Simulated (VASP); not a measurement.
# Be (Fd-3m) in VASP: notebook

Be is run at these levels: PBE; tasks: single point, relaxation of cell and atoms.

Program: VASP 6.6.1. These are calculated values, not measurements. Logs are shortened: lines on timing, memory, paths and dates and some standing lists are left out, and cuts for length are marked.

## 1. The cell of the first run

The structure is cubic, space group Fd-3m (No. 227). The conventional cell has a = 4.897 Å, b = 4.897 Å, c = 4.897 Å, α = 90.00°, β = 90.00°, γ = 90.00°. Within 2.8 Å of Be (site symmetry -43m) lie 4 Be at 2.12 Å.

This isn't the form of Be at room conditions, which is hcp.

## 2. Single point, PBE

Contents of INCAR:

```
PREC = Accurate ; ENCUT = 600
EDIFF = 1E-6 ; ISMEAR = -1
SIGMA = 0.05 ; LREAL = False
LASPH = True ; NELM = 120
ALGO = Normal ; ISIF = 2
LWAVE = False ; LCHARG = False
GGA = PE ; NBANDS = 9
GGA_COMPAT = False
```

Contents of KPOINTS:

```
regular mesh
0
Gamma
  14 14 14
```

Contents of POSCAR:

```
Be
1.0
    0.0000000000      2.4484931511      2.4484931511
    2.4484931511      0.0000000000      2.4484931511
    2.4484931511      2.4484931511      0.0000000000
Be
2
Direct
    0.0000000000      0.0000000000      0.0000000000
    0.2500000000      0.2500000000      0.2500000000
```

Potentials or basis: VASP PAW PBE potentials, release 64 (Be).

Started as:

```console
$ cat potpaw_PBE.64/Be/POTCAR > POTCAR
$ mpirun -np 1 vasp_std > vasp.out
```

OUTCAR:

```text
PREC = Accurate
   ENCUT = 600
   EDIFF = 1E-6
   ISMEAR = -1
   LREAL = False
   LASPH = True
   NELM = 120
   ISIF = 2
   GGA = PE

 ion  position               nearest neighbor table
   1  0.000  0.000  0.000-   2 2.12   2 2.12   2 2.12   2 2.12
   2  0.250  0.250  0.250-   1 2.12   1 2.12   1 2.12   1 2.12

  LATTYP: Found a face centered cubic cell.
 ALAT       =     4.8969863022

  Lattice vectors:

 A1 = (   0.0000000000,   2.4484931511,   2.4484931511)
 A2 = (   2.4484931511,   0.0000000000,   2.4484931511)
 A3 = (   2.4484931511,   2.4484931511,   0.0000000000)

Analysis of symmetry for initial positions (statically):
=====================================================================
 Subroutine PRICEL returns:
 Original cell was already a primitive cell.

 Routine SETGRP: Setting up the symmetry group for a
 face centered cubic supercell.

 Subroutine GETGRP returns: Found 48 space group operations
 (whereof 24 operations were pure point group operations)
 out of a pool of 48 trial point group operations.

The static configuration has the point symmetry T_d .
 The point group associated with its full space group is O_h .

Analysis of symmetry for dynamics (positions and initial velocities):
=====================================================================
 Subroutine PRICEL returns:
 Original cell was already a primitive cell.

 Routine SETGRP: Setting up the symmetry group for a
 face centered cubic supercell.

 Subroutine GETGRP returns: Found 48 space group operations
 (whereof 24 operations were pure point group operations)
 out of a pool of 48 trial point group operations.

The dynamic configuration has the point symmetry T_d .
 The point group associated with its full space group is O_h .

 Subroutine INISYM returns: Found 48 space group operations
 (whereof 24 operations are pure point group operations),
 and found     1 'primitive' translations

----------------------------------------------------------------------------------------

                                     Primitive cell

  volume of cell :      29.3580

  direct lattice vectors                    reciprocal lattice vectors
     0.000000000  2.448493151  2.448493151    -0.204207228  0.204207228  0.204207228
     2.448493151  0.000000000  2.448493151     0.204207228 -0.204207228  0.204207228
     2.448493151  2.448493151  0.000000000     0.204207228  0.204207228 -0.204207228

  length of vectors
[... 80 lines left out ...]
   ENCUT  =  600.0 eV  44.10 Ry    6.64 a.u.   6.92  6.92  6.92*2*pi/ulx,y,z
   NELM   =    120;   NELMIN=  2; NELMDL= -5     # of ELM steps
   EDIFF  = 0.1E-05   stopping-criterion for ELM
   LREAL  =      F    real-space projection
   EDIFFG = 0.1E-04   stopping-criterion for IOM
   NSW    =      0    number of steps for IOM
   IBRION =     -1    ionic relax: 0-MD 1-quasi-New 2-CG
   NFREE  =      0    steps in history (QN), initial steepest desc. (CG)
   ISIF   =      2    stress and relaxation
   ISYM   =      2    0-nonsym 1-usesym 2-fastsym
   POTIM  = 0.5000    time-step for ionic-motion
   TEBEG  =    0.0;   TEEND  =   0.0 temperature during run
   PSTRESS=    0.0 pullay stress
   NELECT =       4.0000    total number of electrons
   NUPDOWN=      -1.0000    fix difference up-down
   EMIN   =  10.00;   EMAX   =-10.00  energy-range for DOS
   EFERMI =   0.00;   METHOD = LEGACY
   ISMEAR =    -1;   SIGMA  =   0.05  broadening in eV -4-tet -1-fermi 0-gaus
   EFERMI_NEDOS =   21; number of points for ismear=-14 and -15
   IALGO  =     38    algorithm
   IMIX   =      4    mixing-type and parameters
     AMIX     =   0.40;   BMIX     =  1.00
     AMIX_MAG =   1.60;   BMIX_MAG =  1.00
  volume/ion in A,a.u.               =      14.68        99.06
  Fermi-wavevector in a.u.,A,eV,Ry     =   0.842402  1.591909  9.655248  0.709641
  Thomas-Fermi vector in A             =   1.957102
   LORBIT       =      0    0 simple, 1 ext, 2 COOP (PROOUT), +10 PAW based schemes
   GGA     = PE    functional components
   LHFCALC =     F    Hartree Fock is set to
   AEXX    =    0.0000 exact exchange contribution
   IVDW    =     0    specifies the selected vdW correction
   LEPSILON=     F    determine dielectric tensor
   LRPA    =     F    only Hartree local field effects (RPA)
 non-spin polarized calculation
  energy-cutoff  :      600.00
  volume of cell :       29.36
 maximum number of plane-waves:       993
   NGX = 13   NGY = 13   NGZ = 13

 number of electron       4.0000000 magnetization

 Free energy of the ion-electron system (eV)
  ---------------------------------------------------
  ext. energy  EPLUGINS =         0.00000000
  ---------------------------------------------------
  free energy    TOTEN  =        -4.26566827 eV

  energy without entropy =       -4.25752579  energy(sigma->0) =       -4.26159703

 E-fermi :   1.7824     XC(G=0):  -8.5474

 val. band max:        1.7684322229   @ k =  -0.2143   0.2857   0.0714
 cond. band min:       1.8131044278   @ k =  -0.4286   0.3571   0.1429
 fundamental gap:      0.0446722049
 Fermi energy:         1.7824165053

 k-point     1 :       0.0000    0.0000    0.0000
  band No.  band energies     occupation
      1      -5.5056      2.00000
      2       6.5515      0.00000
      3       6.5515      0.00000
      4       6.5515      0.00000
      5       9.0833      0.00000
      6       9.0833      0.00000
      7       9.0833      0.00000
      8      15.8004      0.00000
      9      16.1585      0.00000
[... 265 lines left out ...]
 k-point    24 :       0.2857    0.1429    0.0000
  band No.  band energies     occupation
      1      -4.3824      2.00000
      2       2.9047      0.00000
      3       4.3427      0.00000
      4       5.0838      0.00000
      5       9.1875      0.00000
      6      11.7076      0.00000
      7      11.9872      0.00000
      8      12.5396      0.00000
      9      17.2685      0.00000

 [... further k-points ...]
[... 5 lines left out ...]
  --------------------------------------------------------------------------------------
  -------------------------------------------------------------------------------------
  Total        0.0150531      0.0150531      0.0150531     -0.0000000      0.0000000     -0.0000000
  in kB        0.8215058      0.8215058      0.8215058     -0.0000000      0.0000000     -0.0000000
  external PRESSURE =       0.8215058 kB  Pullay stress =       0.0000000 kB

 VOLUME and BASIS-vectors are now :
 -----------------------------------------------------------------------------
  energy-cutoff  :      600.00
  volume of cell :       29.36
      direct lattice vectors                 reciprocal lattice vectors
     0.000000000  2.448493151  2.448493151    -0.204207228  0.204207228  0.204207228
     2.448493151  0.000000000  2.448493151     0.204207228 -0.204207228  0.204207228
     2.448493151  2.448493151  0.000000000     0.204207228  0.204207228 -0.204207228

 POSITION                                       TOTAL-FORCE (eV/Angst)
 -----------------------------------------------------------------------------------
      0.00000      0.00000      0.00000        -0.000000     -0.000000     -0.000000
      1.22425      1.22425      1.22425         0.000000      0.000000      0.000000
 -----------------------------------------------------------------------------------
    total drift:                                0.000000      0.000000     -0.000000

  FREE ENERGIE OF THE ION-ELECTRON SYSTEM (eV)
  ---------------------------------------------------
  free  energy   TOTEN  =        -4.2656682740 eV

  energy  without entropy=       -4.2575257852  energy(sigma->0) =       -4.26159703
```

stdout:

```text
POSCAR found type information on POSCAR Be
 POSCAR found :  1 types and       2 ions
 scaLAPACK will be used
 LDA part: xc-table for (Slater+PW92), standard interpolation
 POSCAR, INCAR and KPOINTS ok, starting setup
 FFT: planning ... GRIDC
 FFT: planning ... GRID_SOFT
 FFT: planning ... GRID
 WAVECAR not read
 entering main loop
```

It took 20 s on 1 thread of Intel Xeon 8481C, shared host; peak memory 0.16 GiB.

Results:

| Quantity | Value |
| --- | --- |
| Free energy | -4.2657 eV |
| Pressure | 0.1 GPa |
| Band gap on the k mesh | zero (bands 2 and 3 overlap by 6.22 eV) |

## 3. Relaxation of cell and atoms, PBE

This run uses another cell than the first one, of 10.50 Å³/atom.

Contents of INCAR:

```
  PREC = Accurate
  ENCUT = 600
  EDIFF = 1E-7
  ISMEAR = -1
  SIGMA = 0.05
  LREAL = False
  LASPH = True
  NELM = 120
  ALGO = Normal
  ISIF = 3
  LWAVE = False
  LCHARG = False
  GGA = PE
  IBRION = 2
  NSW = 50
  EDIFFG = -0.02
  GGA_COMPAT = False
  NELMIN = 4
```

Contents of KPOINTS:

```
regular mesh
0
Gamma
  16 16 16
```

Contents of POSCAR:

```
Be
1.0
    0.0000000000      2.1900000000      2.1900000000
    2.1900000000      0.0000000000      2.1900000000
    2.1900000000      2.1900000000      0.0000000000
Be
2
Direct
    0.0000000000      0.0000000000      0.0000000000
    0.2500000000      0.2500000000      0.2500000000
```

Potentials or basis: VASP PAW PBE potentials, release 64 (Be).

Started as:

```console
$ cat potpaw_PBE.64/Be/POTCAR > POTCAR
$ mpirun -np 1 vasp_std > vasp.out
```

It took 54 s on 1 thread of Intel Xeon 8481C, shared host; peak memory 0.16 GiB.

It converged, with:

| Quantity | Value |
| --- | --- |
| Free energy | -4.2653 eV |
| Relaxed volume | 14.66 Å³/atom |
| Relaxed cell | a = 3.461 Å, b = 3.461 Å, c = 3.461 Å, α = 60.00°, β = 60.00°, γ = 60.00° |
| Space group after relaxing (to 0.1 Å) | Fd-3m (No. 227) |
| Energy gained by relaxing | 265.6 meV/atom |
| Ionic steps | 4 |
| Pressure after relaxing | 0.1 GPa |
| Band gap on the k mesh | zero (bands 2 and 3 overlap by 6.22 eV) |

Step by step:
| step | energy change (eV) | largest force (eV/Å) | pressure (GPa) | volume (Å³) |
| --- | --- | --- | --- | --- |
| 1 | 0.0000 | 0.0000 | 26.00 | 21.01 |
| 2 | -0.4902 | 0.0000 | 5.13 | 26.63 |
| 3 | -0.5289 | 0.0000 | 1.08 | 28.70 |
| 4 | -0.5311 | 0.0000 | 0.09 | 29.33 |

Final structure:
```
Be
1.0
     0.00000    2.44764    2.44764
     2.44764    0.00000    2.44764
     2.44764    2.44764    0.00000
Be
2
Direct
  0.00000 0.00000 0.00000
  0.25000 0.25000 0.25000
```

Levels at points of the mesh, in eV from the Fermi level:
```csv
k point,band 1,band 2,band 3,band 4,band 5
"(0.00, 0.00, 0.00)",-7.30,4.76,4.76,4.76,7.30
"(0.50, 0.00, 0.00)",-3.68,-3.50,3.03,3.03,8.46
"(0.50, 0.50, 0.00)",-2.41,-2.41,0.73,0.73,6.20
```

Caveat: the volume moved by over 15 % at a fixed basis, so the end points are rough.

The gap in the log of VASP goes by the Fermi energy; the results here count the filled bands.